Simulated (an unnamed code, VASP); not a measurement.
## One calculation of CdH2O2, two programs

The input INCAR:

```
  PREC = Accurate
  ENCUT = 520
  EDIFF = 1E-7
  ISMEAR = 0
  SIGMA = 0.05
  LREAL = F
  LASPH = T
  NELM = 80
  ALGO = Normal
  ISIF = 2
  LWAVE = F
  LCHARG = F
  GGA = PS
  NBANDS = 21
```

The input KPOINTS:

```
Automatic mesh
0
Gamma
  12 12 8
```

File POSCAR:

```
CdH2O2
1.0
    3.7112254235      0.0000000000      0.0000000000
   -1.8556127118      3.2140154960      0.0000000000
    0.0000000000      0.0000000000      4.1662247731
Cd H O
1 2 2
Direct
    0.0000000000      0.0000000000      0.0000000000
    0.6666666667      0.3333333333      0.5509607200
    0.3333333333      0.6666666667      0.4490392800
    0.6666666667      0.3333333333      0.7593720000
    0.3333333333      0.6666666667      0.2406280000
```

Input for the unnamed code:

```yaml
crystal:
  lattice:
    - [3.7112254235, 0.0, 0.0]
    - [-1.8556127118, 3.214015496, 0.0]
    - [0.0, 0.0, 4.1662247731]
  atoms:
    - { symbol: Cd, position: [0.0, 0.0, 0.0] }
    - { symbol: H, position: [0.6666666667, 0.3333333333, 0.55096072] }
    - { symbol: H, position: [0.3333333333, 0.6666666667, 0.44903928] }
    - { symbol: O, position: [0.6666666667, 0.3333333333, 0.759372] }
    - { symbol: O, position: [0.3333333333, 0.6666666667, 0.240628] }
basis:
  ecutwfc: 420
kpoints:
  mp_grid: { grid: [12, 12, 8] }
hamiltonian:
  xc: pbesol
scf:
  occupations: { method: gaussian, width: 0.05 }
output:
  forces: true
  stress: true
  eigenvalues: true
```

Alike in both runs: task single point; functional PBEsol; k mesh 12 × 12 × 8; occupations gaussian, width 0.05 eV; no spin polarisation.

|  | VASP | unnamed code |
| --- | --- | --- |
| version | VASP 6.6.1 | unnamed code |
| potentials or method | VASP PAW PBE potentials, release 64 (Cd, H, O) | scalar-relativistic, plane waves, PAW |
| plane-wave cutoff (eV) | 520 | 420 |
| valence electrons in the cell | 26 | 34 |

|  | VASP | unnamed code | unnamed code less VASP |
| --- | --- | --- | --- |
| gap on the k mesh at the Fermi level (eV) | 1.51 | 1.51 | +0.007 |
| least direct gap on the mesh (eV) | 2.15 | 2.16 | +0.007 |
| pressure (GPa) | 10.4 | 8.9 | -1.46 |
| traceless stress, the component that is largest in VASP (GPa) | 35.85 | 33.70 | -2.149 |
| rms of the force components (eV/Å) | 4.148 | 3.851 | -0.2978 |

VASP's potentials were made for PBE, not for PBEsol. Atom by atom the forces differ by 0.298 eV/Å (rms over components). The functional is the same, so the differences come from potentials, cutoffs and numerics. VASP's potentials hold 26 valence electrons a cell and the unnamed code's 34, so a difference there can come from the potentials and not from the codes.
